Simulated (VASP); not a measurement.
Wanted: the native input for a VASP 6.6.1 run.

- Task: single point
- Functional: PBE
- Potentials or basis: VASP PAW PBE potentials, release 64 (Na_pv, Cl)
- Cutoff: 500 eV
- k mesh: 8 × 8 × 8
- Occupations: gaussian, width 0.02 eV
- Spin: no spin polarisation
- Dipole correction: no
- Further INCAR settings: ALGO = Normal; EDIFF = 1e-06; NBANDS = 14

The structure of NaCl lies in POSCAR:

```
NaCl
1.0
    0.0000000000      2.9042402685      2.9042402685
    2.9042402685      0.0000000000      2.9042402685
    2.9042402685      2.9042402685      0.0000000000
Na Cl
1 1
Direct
    0.0000000000      0.0000000000      0.0000000000
    0.5000000000      0.5000000000      0.5000000000
```

These files were run (other wordings do the same):

INCAR

```
PREC = Accurate
ENCUT = 500
EDIFF = 1E-6
ISMEAR = 0
SIGMA = 0.02
LREAL = F
LASPH = T
NELM = 120
ALGO = Normal
ISIF = 2
LWAVE = F
LCHARG = F
GGA = PE
NBANDS = 14
GGA_COMPAT = F
```

KPOINTS

```
Automatic mesh
0
Gamma
  8 8 8
```

Potentials or basis: VASP PAW PBE potentials, release 64 (Na_pv, Cl).

The run is started by

```bash
$ cat potpaw_PBE.64/Na_pv/POTCAR potpaw_PBE.64/Cl/POTCAR > POTCAR
$ mpirun -np 1 vasp_std > vasp.out
```

It gave:

```json
{
 "Pressure": "-1.3 GPa",
 "Band gap on the k mesh": "4.79 eV"
}
```

It took 14 s on 1 thread of Intel(R) Xeon(R) Processor (Emerald Rapids), with other jobs on the host, peak memory 0.16 GiB.
